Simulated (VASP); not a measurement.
# ZrSe2 in VASP: single point with PBE+D4

Aim: the single point of ZrSe2 with PBE+D4.

Program: VASP 6.6.1. These are calculated values, not measurements. Logs are shortened: lines on timing, memory, paths and dates and some standing lists are left out, and cuts for length are marked.

### 1 The cell of the first run

The cell holds a slab with vacuum, 3 atoms: a = 3.817 Å, b = 3.817 Å, c = 26.560 Å, α = 90.00°, β = 90.00°, γ = 120.00°.

### 2 Single point, PBE+D4

File INCAR:

```
PREC = Accurate
ENCUT = 400
EDIFF = 1E-6
ISMEAR = 0
SIGMA = 0.04
LREAL = F
LASPH = T
NELM = 120
ALGO = Normal
ISIF = 2
LWAVE = F
LCHARG = T
LDIPOL = T
IDIPOL = 3
DIPOL = 0.5 0.5 0.348
GGA = PE
IVDW = 13
LELF = T
LVHAR = T
LVACPOTAV = T
NBANDS = 19
GGA_COMPAT = F
NELMDL = -8
```

File KPOINTS:

```
regular mesh
0
Gamma
  12 12 1
```

File POSCAR:

```
ZrSe2
1.0
    3.8171518571      0.0000000000      0.0000000000
   -1.9085759286      3.3057504784      0.0000000000
    0.0000000000      0.0000000000     26.5600000000
Se Zr
2 1
Direct
    0.3333333333      0.6666666667      0.2890496971
    0.6666666667      0.3333333333      0.4068553352
    0.0000000000      0.0000000000      0.3479787797
```

Potentials or basis: VASP PAW PBE potentials, release 64 (Se, Zr_sv).

Command:

```sh
cat potpaw_PBE.64/Se/POTCAR potpaw_PBE.64/Zr_sv/POTCAR > POTCAR
mpirun -np 1 vasp_std > vasp.out
```

OUTCAR:

```text
PREC = Accurate
   ENCUT = 400
   EDIFF = 1E-6
   ISMEAR = 0
   LREAL = F
   LASPH = T
   NELM = 120
   ISIF = 2
   GGA = PE
   IVDW = 13
   NELMDL = -8

 ion  position               nearest neighbor table
   1  0.333  0.667  0.289-   3 2.70   3 2.70   3 2.70
   2  0.667  0.333  0.407-   3 2.70   3 2.70   3 2.70
   3  0.000  0.000  0.348-   2 2.70   2 2.70   2 2.70   1 2.70   1 2.70   1 2.70

  LATTYP: Found a hexagonal cell.
 ALAT       =     3.8171518571
 C/A-ratio  =     6.9580674268

  Lattice vectors:

 A1 = (   3.8171518571,   0.0000000000,   0.0000000000)
 A2 = (  -1.9085759286,   3.3057504784,   0.0000000000)
 A3 = (   0.0000000000,   0.0000000000,  26.5600000000)

Analysis of symmetry for initial positions (statically):
=====================================================================
 Subroutine PRICEL returns:
 Original cell was already a primitive cell.

 Routine SETGRP: Setting up the symmetry group for a
 hexagonal supercell.

 Subroutine GETGRP returns: Found  6 space group operations
 (whereof  6 operations were pure point group operations)
 out of a pool of 24 trial point group operations.

The static configuration has the point symmetry C_3v.

Analysis of symmetry for dynamics (positions and initial velocities):
=====================================================================
 Subroutine PRICEL returns:
 Original cell was already a primitive cell.

 Routine SETGRP: Setting up the symmetry group for a
 hexagonal supercell.

 Subroutine GETGRP returns: Found  6 space group operations
 (whereof  6 operations were pure point group operations)
 out of a pool of 24 trial point group operations.

The dynamic configuration has the point symmetry C_3v.

 Subroutine INISYM returns: Found  6 space group operations
 (whereof  6 operations are pure point group operations),
 and found     1 'primitive' translations

----------------------------------------------------------------------------------------

                                     Primitive cell

  volume of cell :     335.1487

  direct lattice vectors                    reciprocal lattice vectors
     3.817151857  0.000000000  0.000000000     0.261975430  0.151251585  0.000000000
    -1.908575929  3.305750478  0.000000000     0.000000000  0.302503170  0.000000000
     0.000000000  0.000000000 26.560000000     0.000000000  0.000000000  0.037650602

  length of vectors
     3.817151857  3.817151857 26.560000000     0.302503170  0.302503170  0.037650602

[... 82 lines left out ...]
   ISIF   =      2    stress and relaxation
   ISYM   =      2    0-nonsym 1-usesym 2-fastsym
   POTIM  = 0.5000    time-step for ionic-motion
   TEBEG  =    0.0;   TEEND  =   0.0 temperature during run
   PSTRESS=    0.0 pullay stress
   NELECT =      24.0000    total number of electrons
   NUPDOWN=      -1.0000    fix difference up-down
   EMIN   =  10.00;   EMAX   =-10.00  energy-range for DOS
   EFERMI =   0.00;   METHOD = LEGACY
   ISMEAR =     0;   SIGMA  =   0.04  broadening in eV -4-tet -1-fermi 0-gaus
   EFERMI_NEDOS =   21; number of points for ismear=-14 and -15
   IALGO  =     38    algorithm
   IMIX   =      4    mixing-type and parameters
     AMIX     =   0.40;   BMIX     =  1.00
     AMIX_MAG =   1.60;   BMIX_MAG =  1.00
  volume/ion in A,a.u.               =     111.72       753.90
  Fermi-wavevector in a.u.,A,eV,Ry     =   0.679829  1.284690  6.288161  0.462167
  Thomas-Fermi vector in A             =   1.758141
   LORBIT       =      0    0 simple, 1 ext, 2 COOP (PROOUT), +10 PAW based schemes
   GGA     = PE    functional components
   LHFCALC =     F    Hartree Fock is set to
   AEXX    =    0.0000 exact exchange contribution
   IVDW    =    13    specifies the selected vdW correction
   LEPSILON=     F    determine dielectric tensor
   LRPA    =     F    only Hartree local field effects (RPA)
 non-spin polarized calculation
 Gauss-broadening in eV      SIGMA  =   0.04
  energy-cutoff  :      400.00
  volume of cell :      335.15
 maximum number of plane-waves:      6135
 NGX is ok and might be reduce to    28
   NGX = 13   NGY = 13   NGZ = 87

 number of electron      24.0000001 magnetization

 dipolmoment           0.000000      0.000000     -0.000231 electrons x Angstroem

 Free energy of the ion-electron system (eV)
  ---------------------------------------------------
  ext. energy  EPLUGINS =         0.00000000
  ---------------------------------------------------
  free energy    TOTEN  =       -19.59185606 eV

  energy without entropy =      -19.59185606  energy(sigma->0) =      -19.59185606

 E-fermi :  -3.1377     XC(G=0):  -2.5728

 val. band max:       -3.4084422965   @ k =   0.0000   0.0000   0.0000
 cond. band min:      -2.8252231542   @ k =   0.5000  -0.0000   0.0000
 fundamental gap:      0.5832191424
 Fermi energy:        -3.1377243510

 k-point     1 :       0.0000    0.0000    0.0000
  band No.  band energies     occupation
      1     -52.8485      2.00000
      2     -30.8826      2.00000
      3     -30.7790      2.00000
      4     -30.7790      2.00000
      5     -16.2655      2.00000
      6     -15.3716      2.00000
[... 395 lines left out ...]
      6     -15.2426      2.00000
[... 11 lines left out ...]
     18       3.9834      0.00000
     19       4.4798      0.00000

------------------------ aborting loop because EDIFF is reached ----------------------------------------

 vacuum level on the upper side and lower side of the slab       (xc-potential included)        -0.124        -0.117

  DFT-D4 for vdW energy calculation

  Edisp (eV):   -0.65767

  FORCE on cell =-STRESS in cart. coord.  units (eV):
  Direction    XX          YY          ZZ          XY          YZ          ZX
  --------------------------------------------------------------------------------------
  -------------------------------------------------------------------------------------
  Total      -0.82339    -0.82339     0.01227     0.00000     0.00000     0.00000
  in kB      -3.93623    -3.93623     0.05867     0.00000     0.00000     0.00000
  external pressure =       -2.60 kB  Pullay stress =        0.00 kB

 VOLUME and BASIS-vectors are now :
 -----------------------------------------------------------------------------
  energy-cutoff  :      400.00
  volume of cell :      335.15
      direct lattice vectors                 reciprocal lattice vectors
     3.817151857  0.000000000  0.000000000     0.261975430  0.151251585  0.000000000
    -1.908575929  3.305750478  0.000000000     0.000000000  0.302503170  0.000000000
     0.000000000  0.000000000 26.560000000     0.000000000  0.000000000  0.037650602

 POSITION                                       TOTAL-FORCE (eV/Angst)
 -----------------------------------------------------------------------------------
     -0.00000      2.20383      7.67716        -0.000000      0.000000     -0.011061
      1.90858      1.10192     10.80608         0.000000     -0.000000      0.020140
      0.00000      0.00000      9.24232         0.000000      0.000000     -0.009079
 -----------------------------------------------------------------------------------
    total drift:                                0.000000     -0.000000     -0.000128

  FREE ENERGIE OF THE ION-ELECTRON SYSTEM (eV)
  ---------------------------------------------------
  free  energy   TOTEN  =       -20.2495238365 eV

  energy  without entropy=      -20.2495238365  energy(sigma->0) =      -20.24952384

 vacuum level on the upper side and lower side of the slab         2.264         2.267
```

stdout:

```text
POSCAR found type information on POSCAR SeZr
 POSCAR found :  2 types and       3 ions
 scaLAPACK will be used
 LDA part: xc-table for (Slater+PW92), standard interpolation
 POSCAR, INCAR and KPOINTS ok, starting setup
 FFT: planning ... GRIDC
 FFT: planning ... GRID_SOFT
 FFT: planning ... GRID
 WAVECAR not read
 entering main loop
```

Run time: 3.3 min. Hardware: 1 thread of Intel Xeon 8481C, shared host; peak memory 0.38 GiB.

What came out:

* Free energy: -20.2495 eV
* Largest force: 0.020 eV/Å
* Band gap on the k mesh: 0.58 eV (least direct gap 1.14 eV)
* Dispersion energy per atom: -0.219 eV
* Ionisation potential of the upper face: 5.67 eV

Forces in eV/Å, atoms in the order of the input:
```
Se   0.000  0.000 -0.011
Se   0.000  0.000  0.020
Zr   0.000  0.000 -0.009
```

Levels at points of the mesh, in eV from the valence-band top:
| k point | band 9 | band 10 | band 11 | band 12 | band 13 | band 14 | band 15 | band 16 |
| --- | --- | --- | --- | --- | --- | --- | --- | --- |
| (0.00, 0.00, 0.00) | -2.51 | -1.03 | 0.00 | 0.00 | 1.14 | 1.14 | 1.80 | 4.54 |
| (0.50, 0.00, 0.00) | -2.43 | -2.41 | -1.42 | -1.05 | 0.58 | 2.57 | 2.90 | 4.79 |

Caveat: semilocal functionals underestimate gaps, and a narrow one can read as zero.
